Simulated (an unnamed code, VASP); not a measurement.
**TiHSe2: VASP beside the unnamed code**

The input INCAR:

```
SYSTEM = TiHSe2
PREC     = Accurate       ! precision mode
ENCUT    = 400            ! plane-wave cutoff, eV
EDIFF    = 1E-6           ! SCF threshold, eV
ISMEAR   = 0              ! smearing method
SIGMA    = 0.1            ! smearing width, eV
LREAL    = .FALSE.        ! projectors in reciprocal space
LASPH    = .TRUE.         ! aspherical terms in the spheres
NELM     = 200            ! most SCF steps
ALGO     = Normal         ! electronic algorithm
ISIF     = 2              ! what is computed and relaxed
LWAVE    = .FALSE.        ! write WAVECAR
LCHARG   = .FALSE.        ! write CHGCAR
ISPIN    = 2              ! spin polarisation
MAGMOM   = 0 0 0 1        ! initial moments
LORBIT   = 11             ! projections on sites
LMAXMIX  = 4              ! l up to which the mixer works
LDIPOL   = .TRUE.       
IDIPOL   = 3            
DIPOL    = 0.5 0.5 0.304
GGA      = PE             ! functional
IVDW     = 12             ! dispersion correction
NBANDS   = 24             ! bands
GGA_COMPAT= .FALSE.      
NELMDL   = -8
```

Contents of KPOINTS:

```
Automatic mesh
0
G
  9 9 1
  0 0 0
```

File POSCAR:

```
TiHSe2
1.0
    3.4841060086      0.0000000000      0.0000000000
   -1.7420530043      3.0173243129      0.0000000000
    0.0000000000      0.0000000000     20.1284963018
Ti Se H
1 2 1
Direct
    0.0000000000      0.0000000000      0.2764363551
    0.3333333333      0.6666666667      0.3541494702
    0.6666666667      0.3333333333      0.1987232399
    0.6666666667      0.3333333333      0.3884292291
```

Input for the unnamed code:

```yaml
crystal:
  lattice:
    - [3.4841060086, 0.0, 0.0]
    - [-1.7420530043, 3.0173243129, 0.0]
    - [0.0, 0.0, 20.1284963018]
  atoms:
    - { symbol: Ti, position: [0.0, 0.0, 0.2764363551] }
    - { symbol: Se, position: [0.3333333333, 0.6666666667, 0.3541494702] }
    - { symbol: Se, position: [0.6666666667, 0.3333333333, 0.1987232399] }
    - { symbol: H, position: [0.6666666667, 0.3333333333, 0.3884292291], spin: 1.0 }
basis:
  ecutwfc: 420
kpoints:
  mp_grid: { grid: [9, 9, 1] }
hamiltonian:
  xc: pbe
  dispersion: d3bj
scf:
  occupations: { method: gaussian, width: 0.1 }
output:
  forces: true
  eigenvalues: true
  populations: true
magnetization:
  spin_polarized: true
efield:
  axis: 3
  dipole_correction: true
  ramp_width: 0.04
```

Alike in both runs: task single point; functional PBE; dispersion D3(BJ); k mesh 9 × 9 × 1; occupations gaussian, width 0.1 eV; collinear spin.

```csv
,VASP,unnamed code
version,VASP 6.6.1,unnamed code
potentials or method,"VASP PAW PBE potentials, release 64 (Ti_sv, Se, H), cutoff 400 eV","scalar-relativistic, plane waves, PAW"
valence electrons in the cell,25,45
```

```csv
,VASP,unnamed code,unnamed code less VASP
gap on the k mesh at the Fermi level (eV),none,none,-
rms of the force components (eV/Å),0.682,0.679,-0.0029
net moment per atom (μB),0.23,0.23,0.000
size of the moment on the site where the two differ most (μB),0.14,0.24,+0.100
```

Site moments also hang on the region over which each program counts them. Atom by atom the forces differ by 0.010 eV/Å (rms over components). A gap of «none» marks a metal or a gap that the smearing closes. VASP's potentials hold 25 valence electrons a cell and the unnamed code's 45, so a difference there can come from the potentials and not from the codes.

Run times:

- unnamed code: 20 s of wall time on 1 thread of an Arm Neoverse V2, started by `dft run input.yaml --threads 1 --pin off --max-ram 3072MiB --backend cpu --events-out ev --progress --plain --runs-dir out`.

Each time is that of a single run on a shared host, so it is rough. A run may also have computed things that aren't shown. The unnamed code was a development build.
